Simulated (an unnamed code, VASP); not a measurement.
**SnSe in VASP and in the unnamed code**

```
Sn Se
1.0
     0.00000    3.42996    3.42996
     3.42996    0.00000    3.42996
     3.42996    3.42996    0.00000
Sn Se
1 1
Direct
  0.00000 0.00000 0.00000
  0.25000 0.25000 0.25000
```

Alike in both runs: task single point; functional r2SCAN; k mesh 6 × 6 × 6; occupations fermi-dirac, width 0.02 eV; no spin polarisation.

|  | VASP | unnamed code |
| --- | --- | --- |
| version | VASP 6.6.1 | unnamed code |
| potentials or method | VASP PAW PBE potentials, release 64 (Sn_d, Se) | plane waves, PAW |
| plane-wave cutoff (eV) | 520 | 500 |
| valence electrons in the cell | 20 | 30 |

```csv
,VASP,unnamed code,unnamed code less VASP
pressure (GPa),-1.8,-1.8,+0.01
```

VASP's potentials were made for PBE, not for r2SCAN. The functional is the same, so the differences come from potentials, cutoffs and numerics. VASP's potentials hold 20 valence electrons a cell and the unnamed code's 30, so a difference there can come from the potentials and not from the codes.

Cost of the runs:

- unnamed code: 2.9 s of wall time on 2 threads of an Arm Neoverse V2, started by `dft run input.yaml --threads 2 --pin off --max-ram 2764MiB --backend cpu --events-out ev --progress --plain --runs-dir out`.

Each time is that of a single run on a host shared with other jobs, which can slow it. A run may also have computed things that aren't shown. The unnamed code was a development build. These times show the scale of the cost.
